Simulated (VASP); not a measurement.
Runs of VASP 6.6.1 on Na. The structure is that of space group Im-3m (No. 229), or close to it. The cells are those of the table. 

```tsv
cell	k mesh	cutoff (eV)	gap on the mesh (eV)	pressure (GPa)
a = 3.703 Å, angles 109.5°, 1 atom	14 × 14 × 14	520	none	-0.4
a = 3.636 Å, angles 109.5°, 1 atom	14 × 14 × 14	520	none	-0.1
a = 3.536 Å, angles 109.5°, 1 atom	16 × 16 × 16	500	none	0.7
a = 3.708 Å, angles 109.5°, 1 atom	14 × 14 × 14	520	none	-0.4
a = 3.197 Å, angles 109.5°, 1 atom	18 × 18 × 18	500	none	(b)
a = 3.375 Å, angles 109.5°, 1 atom	16 × 16 × 16	500	none	(a)
a = 3.318 Å, angles 109.5°, 1 atom	16 × 16 × 16	500	none	3.5
```

Alike in all rows: task single point; level PBE; potentials or basis VASP PAW PBE potentials, release 64 (Na_pv); no spin polarisation; smearing gaussian 0.05 eV.

Q: Estimate the missing entries.

A: (a) 2.5; (b) 6.0.

Caveats: the cell stands under pressure (at least some runs).

A gap of «none» marks levels without a gap at the run's occupations.

Time and hardware: 7 timed runs behind this (PBE single point) took 9.4 to 38 s of wall time each (median 13 s), on one MPI rank of various Intel Xeon processors. Launch command: `mpirun -np 1 vasp_std > vasp.out`. The hosts were shared with other jobs, which can slow a run.
